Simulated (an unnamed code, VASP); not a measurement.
## One calculation of Y, two programs

```xyz
4
Lattice="3.5982 0.0000 0.0000 -1.7991 3.1162 0.0000 0.0000 0.0000 11.3519" Properties=species:S:1:pos:R:3 pbc="T T T"
Y     0.0000    0.0000    0.0000
Y     0.0000    2.0774    2.8380
Y     0.0000    0.0000    5.6760
Y     1.7991    1.0387    8.5139
```

Change from the starting cell: strain along c alone, the other axes held, atoms relaxed: -2.0 %.

Alike in both runs: task single point; functional PBE; k mesh 18 × 18 × 6; occupations gaussian, width 0.1 eV; no spin polarisation.

```csv
,VASP,unnamed code
version,VASP 6.6.1,unnamed code
potentials or method,"VASP PAW PBE potentials, release 64 (Y_sv)","scalar-relativistic, plane waves, PAW"
plane-wave cutoff (eV),500,420
valence electrons in the cell,44,44
```

```tsv
	VASP	unnamed code	unnamed code less VASP
gap on the k mesh at the Fermi level (eV)	none	none	-
pressure (GPa)	0.7	0.8	+0.13
traceless stress, the component that is largest in VASP (GPa)	0.83	0.82	-0.005
```

A gap of «none» marks a metal or a gap that the smearing closes.

How long it took:

- unnamed code: 12 s of wall time on 1 thread of an Intel Xeon 6975P-C (Granite Rapids), started by `dft run input.yaml --threads 1 --pin off --max-ram 2560MiB --backend cpu --events-out ev --progress --plain --runs-dir out`.

Each run was timed once on a shared host, so it is rough. A run may also have computed things that aren't shown. The unnamed code was a development build.
